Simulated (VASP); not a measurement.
Runs of VASP 6.6.1 on Ge4W. The structure is that of space group Im-3m (No. 229), or close to it. The cells are those of the table. The cell was generated, and may not be a known phase.

```tsv
task	cell	k mesh	cutoff (eV)	gap on the mesh (eV)	pressure (GPa)	relaxed volume (Å³/atom)
relaxation of cell and atoms	relaxed from a = 5.130 Å, angles 109.5°, 5 atoms	10 × 10 × 10	600	none	0.0	20.77
single point	a = 5.130 Å, angles 109.5°, 5 atoms	4 × 4 × 4	520	none	0.0	-
single point	a = 5.128 Å, angles 109.5°, 5 atoms	10 × 10 × 10	500	none	0.0	-
relaxation of cell and atoms	relaxed from a = 4.932 Å, angles 109.5°, 5 atoms	4 × 4 × 4	600	none	-0.2	20.85
single point	a = 5.128 Å, angles 109.5°, 5 atoms	10 × 10 × 10	520	none	(a)	-
```

Alike in all rows: level PBE; potentials or basis VASP PAW PBE potentials, release 64 (Ge_d, W_sv); no spin polarisation; smearing gaussian 0.1 eV.

Q: Estimate the missing entries.

A: (a) 0.1.

Caveats: some runs use coarse meshes; spin-orbit coupling is left out, which moves the levels of the heavy elements.

A k mesh can miss the band edges, and the runs leave out spin-orbit coupling on Ge, W.

A gap of «none» marks levels without a gap at the run's occupations.

Wall time of the runs with 5 atoms in the input: PBE single point (3 runs), 44 s to 5.6 min each; PBE cell relaxation (2 runs), 1.7 to 9.9 min each. They ran on one MPI rank of Intel Xeon 8481C or virtual AMD Turin. Launch command: `mpirun -np 1 vasp_std > vasp.out`. This isn't a like-for-like benchmark. The hosts were shared, so the times are rough.
